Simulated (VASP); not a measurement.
Write the native input for VASP 6.6.1 that does the following.

| Property | Result |
| --- | --- |
| Task | single point |
| Functional | PBE |
| Dispersion | D3(BJ) |
| Potentials or basis | VASP PAW PBE potentials, release 64 (Ta_pv, Se) |
| Cutoff | 400 eV |
| k mesh | 15 × 15 × 1 |
| Occupations | gaussian, width 0.1 eV |
| Spin | no spin polarisation |
| Dipole correction | yes |
| Further INCAR settings | ALGO = Normal; EDIFF = 1e-06; NBANDS = 18; NELMDL = -8 |

The structure of TaSe2 lies in POSCAR:

```
TaSe2
1.0
    3.4636727483      0.0000000000      0.0000000000
   -1.7318363742      2.9996285904      0.0000000000
    0.0000000000      0.0000000000     32.0000000000
Ta Se
1 2
Direct
    0.0000000000      0.0000000000      0.5000000000
    0.3333333333      0.6666666667      0.5519392035
    0.6666666667      0.3333333333      0.4480607965
```

One way to write it, as run:

INCAR

```
SYSTEM = TaSe2
ALGO = Normal ; DIPOL = 0.5 0.5 0.500
EDIFF = 1E-6 ; ENCUT = 400
GGA = PE ; GGA_COMPAT = .FALSE.
IDIPOL = 3 ; ISIF = 2
ISMEAR = 0 ; IVDW = 12
LASPH = .TRUE. ; LCHARG = .FALSE.
LDIPOL = .TRUE. ; LREAL = .FALSE.
LWAVE = .FALSE. ; NBANDS = 18
NELM = 120 ; NELMDL = -8
PREC = Accurate ; SIGMA = 0.1
```

KPOINTS

```
k-points
0
G
  15 15 1
  0 0 0
```

Potentials or basis: VASP PAW PBE potentials, release 64 (Ta_pv, Se).

The run is started by

```sh
$ cat potpaw_PBE.64/Ta_pv/POTCAR potpaw_PBE.64/Se/POTCAR > POTCAR
$ mpirun -np 1 vasp_std > vasp.out
```

It gave:

* Largest force: 0.025 eV/Å
* Band gap on the k mesh: zero (an odd number of electrons rules out a gap without spin polarisation)
* Dispersion energy per atom: -0.312 eV

Caveat: spin-orbit coupling is left out, which moves the levels of the heavy elements; an odd number of electrons without spin polarisation forces a metal; a magnetic or distorted state may lie lower.

Wall time 2.9 min on 1 thread of Intel Xeon 8481C, on a shared host, peak memory 0.38 GiB.
